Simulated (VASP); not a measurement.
# Pb (Fm-3m) in VASP: further runs

Pb is run at these levels: PBE; tasks: single point.

Everything below comes from runs of VASP 6.6.1. Logs are shortened: lines on timing, memory, paths and dates and some standing lists are left out, and cuts for length are marked.

### Step 1. The cell of the first run

Symmetry: Fm-3m, No. 225, cubic system. Conventional cell: a = 5.076 Å, b = 5.076 Å, c = 5.076 Å, α = 90.00°, β = 90.00°, γ = 90.00°. Pb (site symmetry m-3m) has 12 Pb at 3.59 Å within 4.7 Å.

### Step 2. Single point, PBE

Contents of INCAR:

```
SYSTEM = Pb
ALGO = Normal ; EDIFF = 1E-6
ENCUT = 500 ; GGA = PE
GGA_COMPAT = .FALSE. ; ISIF = 2
ISMEAR = -1 ; LASPH = .TRUE.
LCHARG = .TRUE. ; LELF = .TRUE.
LREAL = .FALSE. ; LVHAR = .TRUE.
LWAVE = .FALSE. ; NBANDS = 13
NELM = 120 ; PREC = Accurate
SIGMA = 0.1
```

Contents of KPOINTS:

```
k-points
0
G
  6 6 6
  0 0 0
```

Contents of POSCAR:

```
Pb
1.0
    0.0000000000      2.5378820000      2.5378820000
    2.5378820000      0.0000000000      2.5378820000
    2.5378820000      2.5378820000      0.0000000000
Pb
1
Direct
    0.0000000000      0.0000000000      0.0000000000
```

Potentials or basis: VASP PAW PBE potentials, release 64 (Pb_d).

Command:

```sh
$ cat potpaw_PBE.64/Pb_d/POTCAR > POTCAR
$ mpirun -np 1 vasp_std > vasp.out
```

OUTCAR:

```text
SYSTEM = Pb
   EDIFF = 1E-6
   ENCUT = 500
   GGA = PE
   ISIF = 2
   ISMEAR = -1
   LASPH = .TRUE.
   LREAL = .FALSE.
   NELM = 120
   PREC = Accurate

 ion  position               nearest neighbor table
   1  0.000  0.000  0.000-

  LATTYP: Found a face centered cubic cell.
 ALAT       =     5.0757640000

  Lattice vectors:

 A1 = (   0.0000000000,   2.5378820000,   2.5378820000)
 A2 = (   2.5378820000,   0.0000000000,   2.5378820000)
 A3 = (   2.5378820000,   2.5378820000,   0.0000000000)

Analysis of symmetry for initial positions (statically):
=====================================================================
 Subroutine PRICEL returns:
 Original cell was already a primitive cell.

 Routine SETGRP: Setting up the symmetry group for a
 face centered cubic supercell.

 Subroutine GETGRP returns: Found 48 space group operations
 (whereof 48 operations were pure point group operations)
 out of a pool of 48 trial point group operations.

The static configuration has the point symmetry O_h .

Analysis of symmetry for dynamics (positions and initial velocities):
=====================================================================
 Subroutine PRICEL returns:
 Original cell was already a primitive cell.

 Routine SETGRP: Setting up the symmetry group for a
 face centered cubic supercell.

 Subroutine GETGRP returns: Found 48 space group operations
 (whereof 48 operations were pure point group operations)
 out of a pool of 48 trial point group operations.

The dynamic configuration has the point symmetry O_h .

 Subroutine INISYM returns: Found 48 space group operations
 (whereof 48 operations are pure point group operations),
 and found     1 'primitive' translations

----------------------------------------------------------------------------------------

                                     Primitive cell

  volume of cell :      32.6922

  direct lattice vectors                    reciprocal lattice vectors
     0.000000000  2.537882000  2.537882000    -0.197014676  0.197014676  0.197014676
     2.537882000  0.000000000  2.537882000     0.197014676 -0.197014676  0.197014676
     2.537882000  2.537882000  0.000000000     0.197014676  0.197014676 -0.197014676

  length of vectors
     3.589107144  3.589107144  3.589107144     0.341239429  0.341239429  0.341239429

  position of ions in fractional coordinates (direct lattice)
     0.000000000  0.000000000  0.000000000

  ion indices of the primitive-cell ions
   primitive index   ion index
                 1           1

----------------------------------------------------------------------------------------

 KPOINTS: k-points

Automatic generation of k-mesh.
 Grid dimensions read from file:
 generate k-points for:    6    6    6

 Generating k-lattice:

  Cartesian coordinates                     Fractional coordinates (reciprocal lattice)
    -0.032835779  0.032835779  0.032835779     0.166666667  0.000000000  0.000000000
     0.032835779 -0.032835779  0.032835779     0.000000000  0.166666667  0.000000000
     0.032835779  0.032835779 -0.032835779     0.000000000  0.000000000  0.166666667

  Length of vectors
     0.056873238  0.056873238  0.056873238

  Shift w.r.t. Gamma in fractional coordinates (k-lattice)
     0.000000000  0.000000000  0.000000000

 Subroutine IBZKPT returns following result:
 ===========================================

 Found     16 irreducible k-points:

 Following reciprocal coordinates:
            Coordinates               Weight
  0.000000  0.000000  0.000000      1.000000
  0.166667  0.000000  0.000000      8.000000
  0.333333  0.000000  0.000000      8.000000
  0.500000  0.000000  0.000000      4.000000
  0.166667  0.166667  0.000000      6.000000
  0.333333  0.166667  0.000000     24.000000
[... 8 lines left out ...]
 -0.333333  0.333333  0.166667     24.000000
 -0.333333  0.500000  0.166667     12.000000
   k-points           NKPTS =     16   k-points in BZ     NKDIM =     16   number of bands    NBANDS=     13
   number of dos      NEDOS =    301   number of ions     NIONS =      1
   total plane-waves  NPLWV =  21952
   dimension x,y,z NGX =    28 NGY =   28 NGZ =   28
   dimension x,y,z NGXF=    56 NGYF=   56 NGZF=   56
   ions per type =               1
   NGX,Y,Z   is equivalent  to a cutoff of  12.97, 12.97, 12.97 a.u.
   NGXF,Y,Z  is equivalent  to a cutoff of  25.94, 25.94, 25.94 a.u.
 SYSTEM =  Pb
   PREC   = accura    normal or accurate (medium, high low for compatibility)
   ISTART =      0    job   : 0-new  1-cont  2-samecut
   ICHARG =      2    charge: 1-file 2-atom 10-const
   ISPIN  =      1    spin polarized calculation?
   LNONCOLLINEAR =      F non collinear calculations
   LSORBIT =      F    spin-orbit coupling
   LASPH  =      T    aspherical Exc in radial PAW
   ENCUT  =  500.0 eV  36.75 Ry    6.06 a.u.   6.54  6.54  6.54*2*pi/ulx,y,z
   NELM   =    120;   NELMIN=  2; NELMDL= -5     # of ELM steps
   EDIFF  = 0.1E-05   stopping-criterion for ELM
   LREAL  =      F    real-space projection
   EDIFFG = 0.1E-04   stopping-criterion for IOM
   NSW    =      0    number of steps for IOM
   IBRION =     -1    ionic relax: 0-MD 1-quasi-New 2-CG
   NFREE  =      0    steps in history (QN), initial steepest desc. (CG)
   ISIF   =      2    stress and relaxation
   ISYM   =      2    0-nonsym 1-usesym 2-fastsym
   POTIM  = 0.5000    time-step for ionic-motion
   TEBEG  =    0.0;   TEEND  =   0.0 temperature during run
   PSTRESS=    0.0 pullay stress
   NELECT =      14.0000    total number of electrons
   NUPDOWN=      -1.0000    fix difference up-down
   EMIN   =  10.00;   EMAX   =-10.00  energy-range for DOS
   EFERMI =   0.00;   METHOD = LEGACY
   ISMEAR =    -1;   SIGMA  =   0.10  broadening in eV -4-tet -1-fermi 0-gaus
   EFERMI_NEDOS =   21; number of points for ismear=-14 and -15
   IALGO  =     38    algorithm
   IMIX   =      4    mixing-type and parameters
     AMIX     =   0.40;   BMIX     =  1.00
     AMIX_MAG =   1.60;   BMIX_MAG =  1.00
  volume/ion in A,a.u.               =      32.69       220.62
  Fermi-wavevector in a.u.,A,eV,Ry     =   1.233965  2.331855 20.717169  1.522669
  Thomas-Fermi vector in A             =   2.368674
   LORBIT       =      0    0 simple, 1 ext, 2 COOP (PROOUT), +10 PAW based schemes
   GGA     = PE    functional components
   LHFCALC =     F    Hartree Fock is set to
   AEXX    =    0.0000 exact exchange contribution
   IVDW    =     0    specifies the selected vdW correction
   LEPSILON=     F    determine dielectric tensor
   LRPA    =     F    only Hartree local field effects (RPA)
 non-spin polarized calculation
  energy-cutoff  :      500.00
  volume of cell :       32.69
 maximum number of plane-waves:       869
 NGX is ok and might be reduce to    28

 number of electron      14.0000002 magnetization

 Free energy of the ion-electron system (eV)
  ---------------------------------------------------
  ext. energy  EPLUGINS =         0.00000000
  ---------------------------------------------------
  free energy    TOTEN  =        -3.49500881 eV

  energy without entropy =       -3.45608582  energy(sigma->0) =       -3.47554732

 E-fermi :   6.5794     XC(G=0):  -9.8206

 val. band max:        6.4789034957   @ k =  -0.3333   0.3333   0.1667
 cond. band min:       6.5809372251   @ k =   0.3333   0.1667   0.0000
 fundamental gap:      0.1020337294
 Fermi energy:         6.5793680837

 k-point     1 :       0.0000    0.0000    0.0000
  band No.  band energies     occupation
      1     -10.5304      2.00000
      2     -10.5304      2.00000
      3     -10.5304      2.00000
      4     -10.4217      2.00000
      5     -10.4217      2.00000
      6      -4.7877      2.00000
      7      13.3149      0.00000
      8      13.3149      0.00000
      9      13.3149      0.00000
     10      16.1788      0.00000
     11      16.8793      0.00000
     12      18.4238      0.00000
     13      18.4238      0.00000

 k-point     2 :       0.1667    0.0000    0.0000
  band No.  band energies     occupation
      1     -10.5307      2.00000
      2     -10.5070      2.00000
      3     -10.5070      2.00000
      4     -10.4164      2.00000
      5     -10.4164      2.00000
      6      -4.2956      2.00000
      7       9.4848      0.00000
      8      12.7976      0.00000
      9      12.7976      0.00000
     10      15.3832      0.00000
     11      18.7365      0.00000
     12      18.9058      0.00000
     13      19.0539      0.00000

 k-point     3 :       0.3333    0.0000    0.0000
  band No.  band energies     occupation
      1     -10.5382      2.00000
      2     -10.5101      2.00000
      3     -10.5101      2.00000
      4     -10.3544      2.00000
      5     -10.3544      2.00000
      6      -2.8899      2.00000
      7       5.0070      2.00000
      8      11.9936      0.00000
      9      11.9936      0.00000
     10      15.0456      0.00000
     11      16.7122      0.00000
     12      17.7474      0.00000
     13      17.7474      0.00000
[... 177 lines left out ...]
 k-point    15 :      -0.3333    0.3333    0.1667
  band No.  band energies     occupation
      1     -10.5317      2.00000
      2     -10.4968      2.00000
      3     -10.4248      2.00000
      4     -10.3966      2.00000
      5     -10.3100      2.00000
      6      -0.7056      2.00000
      7       4.0958      2.00000
      8       6.4789      1.46394
      9       8.4327      0.00000
     10      15.4989      0.00000
     11      17.3222      0.00000
     12      20.1119      0.00000
     13      20.1642      0.00000

 k-point    16 :      -0.3333    0.5000    0.1667
  band No.  band energies     occupation
      1     -10.5702      2.00000
      2     -10.5390      2.00000
      3     -10.3835      2.00000
      4     -10.3629      2.00000
      5     -10.2834      2.00000
      6      -0.2771      2.00000
      7       4.2995      2.00000
      8       6.4622      1.52697
      9       7.0965      0.01129
     10      14.8503      0.00000
     11      15.8215      0.00000
     12      20.8196      0.00000
     13      20.9581      0.00000

------------------------ aborting loop because EDIFF is reached ----------------------------------------

  FORCE on cell =-STRESS in cart. coord.  units (eV):
  Direction    XX          YY          ZZ          XY          YZ          ZX
  --------------------------------------------------------------------------------------
  -------------------------------------------------------------------------------------
  Total        0.0400786      0.0400786      0.0400786     -0.0000000      0.0000000      0.0000000
  in kB        1.9641678      1.9641678      1.9641678     -0.0000000      0.0000000      0.0000000
  external PRESSURE =       1.9641678 kB  Pullay stress =       0.0000000 kB

 VOLUME and BASIS-vectors are now :
 -----------------------------------------------------------------------------
  energy-cutoff  :      500.00
  volume of cell :       32.69
      direct lattice vectors                 reciprocal lattice vectors
     0.000000000  2.537882000  2.537882000    -0.197014676  0.197014676  0.197014676
     2.537882000  0.000000000  2.537882000     0.197014676 -0.197014676  0.197014676
     2.537882000  2.537882000  0.000000000     0.197014676  0.197014676 -0.197014676

 POSITION                                       TOTAL-FORCE (eV/Angst)
 -----------------------------------------------------------------------------------
      0.00000      0.00000      0.00000         0.000000      0.000000      0.000000
 -----------------------------------------------------------------------------------
    total drift:                               -0.000000     -0.000000     -0.000000

  FREE ENERGIE OF THE ION-ELECTRON SYSTEM (eV)
  ---------------------------------------------------
  free  energy   TOTEN  =        -3.4950088096 eV

  energy  without entropy=       -3.4560858237  energy(sigma->0) =       -3.47554732
```

Run time: 12 s. Hardware: 1 thread of Intel Xeon 8259CL, shared host; peak memory 0.15 GiB.

Results:

```yaml
Free_energy: -3.4950 eV
Pressure: 0.2 GPa
Band_gap_on_the_k_mesh: zero (bands 7 and 8 overlap by 8.23 eV)
```

Caveat: spin-orbit coupling is left out, which moves the levels of the heavy elements.

### Step 3. Single point, PBE

Contents of INCAR:

```
SYSTEM = Pb
ALGO     = Normal         ! electronic algorithm
EDIFF    = 1E-6           ! SCF threshold, eV
ENCUT    = 500            ! plane-wave cutoff, eV
GGA      = PE             ! functional
GGA_COMPAT= .FALSE.      
ISIF     = 2              ! what is computed and relaxed
ISMEAR   = -1             ! smearing method
ISYM     = 0            
LASPH    = .TRUE.         ! aspherical terms in the spheres
LCHARG   = .FALSE.        ! write CHGCAR
LREAL    = .FALSE.        ! projectors in reciprocal space
LWAVE    = .FALSE.        ! write WAVECAR
NBANDS   = 13             ! bands
NELM     = 120            ! most SCF steps
PREC     = Accurate       ! precision mode
SIGMA    = 0.1            ! smearing width, eV
```

KPOINTS is that of step 2.

POSCAR is that of step 2.

Potentials or basis: VASP PAW PBE potentials, release 64 (Pb_d).

Command:

```sh
$ cat potpaw_PBE.64/Pb_d/POTCAR > POTCAR
$ mpirun -np 1 vasp_std > vasp.out
```

Wall time 64 s (1 thread of Intel Xeon 8259CL, shared host); peak memory 0.18 GiB.

Results (log left out):

* Free energy: -3.4950 eV
* Pressure: 0.2 GPa
* Band gap on the k mesh: zero (bands 7 and 8 overlap by 8.23 eV)

Levels at points of the mesh, in eV from the Fermi level:
| k point | band 4 | band 5 | band 6 | band 7 | band 8 | band 9 | band 10 | band 11 |
| --- | --- | --- | --- | --- | --- | --- | --- | --- |
| (0.00, 0.00, 0.00) | -17.00 | -17.00 | -11.37 | 6.74 | 6.74 | 6.74 | 9.60 | 10.30 |
| (0.50, 0.00, 0.00) | -16.89 | -16.89 | -8.16 | -3.95 | 5.07 | 5.07 | 8.72 | 9.08 |
| (0.00, 0.50, 0.00) | -16.89 | -16.89 | -8.16 | -3.95 | 5.07 | 5.07 | 8.72 | 9.08 |
| (0.00, 0.00, 0.50) | -16.89 | -16.89 | -8.16 | -3.95 | 5.07 | 5.07 | 8.72 | 9.08 |
| (0.50, 0.50, 0.50) | -16.89 | -16.89 | -8.16 | -3.95 | 5.07 | 5.07 | 8.72 | 9.08 |
| (0.50, 0.50, 0.00) | -16.86 | -16.86 | -6.92 | -3.09 | 1.86 | 1.86 | 5.07 | 6.32 |
| (0.00, 0.50, 0.50) | -16.86 | -16.86 | -6.92 | -3.09 | 1.86 | 1.86 | 5.07 | 6.32 |
| (0.50, 0.00, 0.50) | -16.86 | -16.86 | -6.92 | -3.09 | 1.86 | 1.86 | 5.07 | 6.32 |

Caveat: spin-orbit coupling is left out, which moves the levels of the heavy elements.

### Step 4. Single point, PBE, non-collinear spin, zero start, spin-orbit coupling

Contents of INCAR:

```
PREC = Accurate ; ENCUT = 500
EDIFF = 1E-6 ; ISMEAR = -1
SIGMA = 0.1 ; LREAL = False
LASPH = True ; NELM = 200
ALGO = Normal ; ISIF = 2
LWAVE = False ; LCHARG = False
MAGMOM = 0 0 0 ; LORBIT = 11
LSORBIT = True ; GGA_COMPAT = False
LORBMOM = True ; GGA = PE
NBANDS = 25
```

Contents of KPOINTS:

```
regular mesh
0
Gamma
  6 6 6
```

POSCAR is that of step 3.

Potentials or basis: VASP PAW PBE potentials, release 64 (Pb_d).

Command:

```sh
$ cat potpaw_PBE.64/Pb_d/POTCAR > POTCAR
$ mpirun -np 1 vasp_ncl > vasp.out
```

OUTCAR:

```text
PREC = Accurate
   ENCUT = 500
   EDIFF = 1E-6
   ISMEAR = -1
   LREAL = False
   LASPH = True
   NELM = 200
   ISIF = 2
   LORBIT = 11
   LSORBIT = True
   GGA = PE

 ion  position               nearest neighbor table
   1  0.000  0.000  0.000-

  LATTYP: Found a face centered cubic cell.
 ALAT       =     5.0757640000

  Lattice vectors:

 A1 = (   0.0000000000,   2.5378820000,   2.5378820000)
 A2 = (   2.5378820000,   0.0000000000,   2.5378820000)
 A3 = (   2.5378820000,   2.5378820000,   0.0000000000)

Analysis of symmetry for initial positions (statically):
=====================================================================
 Subroutine PRICEL returns:
 Original cell was already a primitive cell.

 Routine SETGRP: Setting up the symmetry group for a
 face centered cubic supercell.

 Subroutine GETGRP returns: Found 48 space group operations
 (whereof 48 operations were pure point group operations)
 out of a pool of 48 trial point group operations.

The static configuration has the point symmetry O_h .

Analysis of symmetry for dynamics (positions and initial velocities):
=====================================================================
 Subroutine PRICEL returns:
 Original cell was already a primitive cell.

 Routine SETGRP: Setting up the symmetry group for a
 face centered cubic supercell.

 Subroutine GETGRP returns: Found 48 space group operations
 (whereof 48 operations were pure point group operations)
[... 641 lines left out ...]

 orbital moment (x)

 # of ion     p       d       tot
 ----------------------------------------
  1         0.000  -0.000  -0.000
 ----------------------------------------
            0.000  -0.000  -0.000

 orbital moment (y)

 # of ion     p       d       tot
 ----------------------------------------
  1        -0.000   0.000   0.000
 ----------------------------------------
           -0.000   0.000   0.000

 orbital moment (z)

 # of ion     p       d       tot
 ----------------------------------------
  1         0.000   0.000   0.000
 ----------------------------------------
            0.000   0.000   0.000

 Spin-Orbit-Coupling matrix elements

 Ion:    1  E_soc:     -1.1871457
 l=   1
     0.0000000    -0.1304463    -0.1304463
    -0.1304463     0.0000000    -0.1304463
    -0.1304463    -0.1304463     0.0000000
 l=   2
     0.0000000    -0.0135495     0.0000000    -0.0135495    -0.0538619
    -0.0135495     0.0000000    -0.0403964    -0.0135495    -0.0134655
     0.0000000    -0.0403964     0.0000000    -0.0403964     0.0000000
    -0.0135495    -0.0135495    -0.0403964     0.0000000    -0.0134655
    -0.0538619    -0.0134655     0.0000000    -0.0134655     0.0000000
 l=   3
     0.0000000     0.0000000     0.0000000     0.0000000     0.0000000     0.0000000     0.0000000
     0.0000000     0.0000000     0.0000000     0.0000000     0.0000000     0.0000000     0.0000000
     0.0000000     0.0000000     0.0000000     0.0000000     0.0000000     0.0000000     0.0000000
     0.0000000     0.0000000     0.0000000     0.0000000     0.0000000     0.0000000     0.0000000
     0.0000000     0.0000000     0.0000000     0.0000000     0.0000000     0.0000000     0.0000000
     0.0000000     0.0000000     0.0000000     0.0000000     0.0000000     0.0000000     0.0000000
     0.0000000     0.0000000     0.0000000     0.0000000     0.0000000     0.0000000     0.0000000

 total charge

# of ion       s       p       d       tot
------------------------------------------
    1        1.406   0.733   9.806  11.945

 magnetization (x)

# of ion       s       p       d       tot
------------------------------------------
    1        0.000  -0.000   0.000   0.000

 magnetization (y)

# of ion       s       p       d       tot
------------------------------------------
    1        0.000  -0.000  -0.000  -0.000

 magnetization (z)

# of ion       s       p       d       tot
------------------------------------------
    1        0.000  -0.000   0.000  -0.000
```

OSZICAR:

```text
N       E                     dE             d eps       ncg     rms          rms(c)
DAV:   1     0.148936855307E+03    0.14894E+03   -0.65251E+03   800   0.128E+03
DAV:   2     0.735587870404E+01   -0.14158E+03   -0.13634E+03   841   0.355E+02
DAV:   3    -0.365448460002E+01   -0.11010E+02   -0.10855E+02   971   0.121E+02
DAV:   4    -0.404125955209E+01   -0.38677E+00   -0.38633E+00  1017   0.247E+01
DAV:   5    -0.406283587399E+01   -0.21576E-01   -0.21575E-01  1205   0.538E+00    0.438E-01
DAV:   6    -0.405900080948E+01    0.38351E-02   -0.72965E-03  1107   0.137E+00    0.216E-01
DAV:   7    -0.405782246555E+01    0.11783E-02   -0.21953E-03  1164   0.720E-01    0.186E-01
DAV:   8    -0.405776429013E+01    0.58175E-04   -0.87181E-05  1121   0.105E-01    0.299E-02
DAV:   9    -0.405775553321E+01    0.87569E-05   -0.66226E-05  1061   0.144E-01    0.393E-03
DAV:  10    -0.405775182828E+01    0.37049E-05   -0.12493E-06   889   0.198E-02    0.209E-03
DAV:  11    -0.405774988304E+01    0.19452E-05   -0.24805E-07   748   0.897E-03    0.237E-04
DAV:  12    -0.405774981129E+01    0.71755E-07   -0.45751E-08   679   0.308E-03
   1 F= -.40577498E+01 E0= -.40389044E+01  d E =-.376908E-01  mag=    -0.0000     0.0000    -0.0000
```

It took 63 s on 1 thread of Intel Xeon 8259CL, shared host; peak memory 0.24 GiB.

What came out:

```
Free energy                                           : -4.0577 eV
Pressure                                              : 0.4 GPa
Net moment                                            : 0.00 μB per cell
Valence electrons inside the program's atomic spheres : Pb 11.95
```

Moments on the atoms (μB; x, y, z):
```
Pb  0.00 0.00 0.00
```

The gap in the log of VASP goes by the Fermi energy; the results here count the filled bands.